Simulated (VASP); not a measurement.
# RbBr: single point with HSE06

The system is RbBr.

```xyz
2
Lattice="0.1318 4.0013 4.0013 4.0013 0.1318 4.0013 4.0013 4.0013 0.1318" Properties=species:S:1:pos:R:3 pbc="T T T"
Rb    0.0255    0.0255    0.0255
Br    2.0081    2.0081    2.0081
```

This cell differs from its parent crystal: strain along [111] +5.1%.

```
Program                            : VASP 6.6.1
Task                               : single point
Functional                         : HSE06
Potentials or basis                : VASP PAW PBE potentials, release 64 (Rb_sv, Br)
Cutoff                             : 520 eV
k mesh                             : 4 × 4 × 4
Occupations                        : gaussian, width 0.01 eV
Spin                               : no spin polarisation
Dipole correction                  : no
Grid for exact exchange (PRECFOCK) : Normal
Further INCAR settings             : ALGO = Normal; EDIFF = 1e-06; NBANDS = 15
Share of exact exchange            : 0.25
Screening parameter                : 0.2079 1/Å
```

```
Pressure               : -0.3 GPa
Band gap on the k mesh : 5.08 eV (least direct gap 5.14 eV)
```

Stress tensor (GPa, compression positive):
```
-0.32 -0.09 -0.09
-0.09 -0.32 -0.09
-0.09 -0.09 -0.32
```

Levels at points of the mesh, in eV from the valence-band top:
```tsv
k point	band 4	band 5	band 6	band 7	band 8	band 9	band 10	band 11	band 12	band 13
(0.00, 0.00, 0.00)	-9.36	-9.35	-0.11	-0.06	-0.06	5.08	9.36	9.36	10.21	10.21
(0.50, 0.00, 0.00)	-9.36	-9.32	-0.28	-0.06	-0.04	7.28	7.48	8.70	9.12	10.35
(0.50, 0.50, 0.00)	-9.38	-9.28	-0.36	-0.03	0.00	6.93	7.78	9.42	9.97	10.21
(0.50, 0.50, 0.50)	-9.37	-9.30	-0.31	-0.02	-0.02	7.22	7.33	8.96	8.96	10.30
```

Wall time 11 min on 1 thread of AMD EPYC 9R45 96-Core Processor (Zen 5), with other jobs on the host, peak memory 0.35 GiB.

Caveat: the cell differs from its parent crystal (strain along [111] +5.1%); the structure was generated, so it needn't be the stable form of RbBr; the PAW data sets were made with another functional, which shifts forces and pressure a little. A k mesh can miss the band edges.
